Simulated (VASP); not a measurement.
Runs of VASP 6.6.1 on ZrTaN. The structure is that of space group P4_2/mmc (No. 131), or close to it. The cells are those of the table. The cell was generated, and may not be a known phase.

```csv
task,spin,cell,k mesh,cutoff (eV),gap on the mesh (eV),pressure (GPa),moment (μB)
single point,collinear,"a = 3.512, b = 3.512, c = 6.610 Å, 6 atoms",6 × 6 × 4,520,none,67.3,0.00
relaxation of cell and atoms,off,"relaxed from a = 3.512, b = 3.512, c = 6.610 Å, 6 atoms",6 × 6 × 4,600,none,-0.2,-
single point,collinear,"a = 3.906, b = 3.906, c = 6.330 Å, 6 atoms",4 × 4 × 4,520,none,0.2,0.00
single point,off,"a = 3.911, b = 3.911, c = 6.303 Å, 6 atoms",10 × 10 × 6,520,none,(a),-
```

Alike in all rows: level PBE; potentials or basis VASP PAW PBE potentials, release 64 (Zr_sv, Ta_pv, N); smearing gaussian 0.1 eV.

Task: Estimate the missing entries.

Result: (a) 0.3.

Caveats: some runs use coarse meshes; spin-orbit coupling is left out, which moves the levels of the heavy elements; the stress differs along the axes, from 10 to 96 GPa (at least some runs).

A k mesh can miss the band edges, and the runs leave out spin-orbit coupling on Ta, Zr.

A gap of «none» marks levels without a gap at the run's occupations.

Wall-clock times with 6 atoms in the input: PBE single point (3 runs), 75 s to 2.3 min each; PBE cell relaxation, 5 min. They ran on one MPI rank of Intel Xeon 6975P-C (Granite Rapids). Launch command: `mpirun -np 1 vasp_std > vasp.out`. Each time covers all that its run computed. The hosts were shared with other jobs.
